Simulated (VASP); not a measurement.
Here is a VASP 6.6.1 calculation.

Contents of INCAR:

```
SYSTEM = Ge
PREC = Accurate ; ENCUT = 520
EDIFF = 1E-7 ; ISMEAR = -1
SIGMA = 0.1 ; LREAL = .False.
LASPH = .True. ; NELM = 150
ALGO = Normal ; ISIF = 2
LWAVE = .False. ; LCHARG = .False.
MAGMOM = 0 0 0 0 0 0 ; LORBIT = 11
LSORBIT = .True. ; GGA_COMPAT = .False.
LORBMOM = .True. ; GGA = CA
NBANDS = 40
```

KPOINTS

```
Automatic mesh
0
Gamma
  12 12 7
  0 0 0
```

POSCAR

```
Ge
1.0
    2.9887112133      0.0000000000      0.0000000000
   -1.4943556066      2.5882998353      0.0000000000
    0.0000000000      0.0000000000      4.6399390237
Ge
2
Direct
    0.3333333333      0.6666666667      0.2500000000
    0.6666666667      0.3333333333      0.7500000000
```

Potentials or basis: VASP PAW LDA potentials, release 64 (Ge_d).

Run with:

```console
$ cat potpaw_LDA.64/Ge_d/POTCAR > POTCAR
$ mpirun -np 1 vasp_ncl > vasp.out
```

Task: What does it give for the net moment?

Result: 0.00 μB per cell.

Task: Predict the pressure.

Result: 0.1 GPa.

Moments on the atoms (μB; x, y, z):
```
Ge  0.00 0.00 0.00
Ge  0.00 0.00 0.00
```

The LDA single point with spin-orbit coupling behind this (2 atoms in its input) took 3.1 min of wall time on one MPI rank of Intel Xeon Platinum 8259CL (Skylake/Cascade Lake). The host was shared with other jobs, which can slow a run.
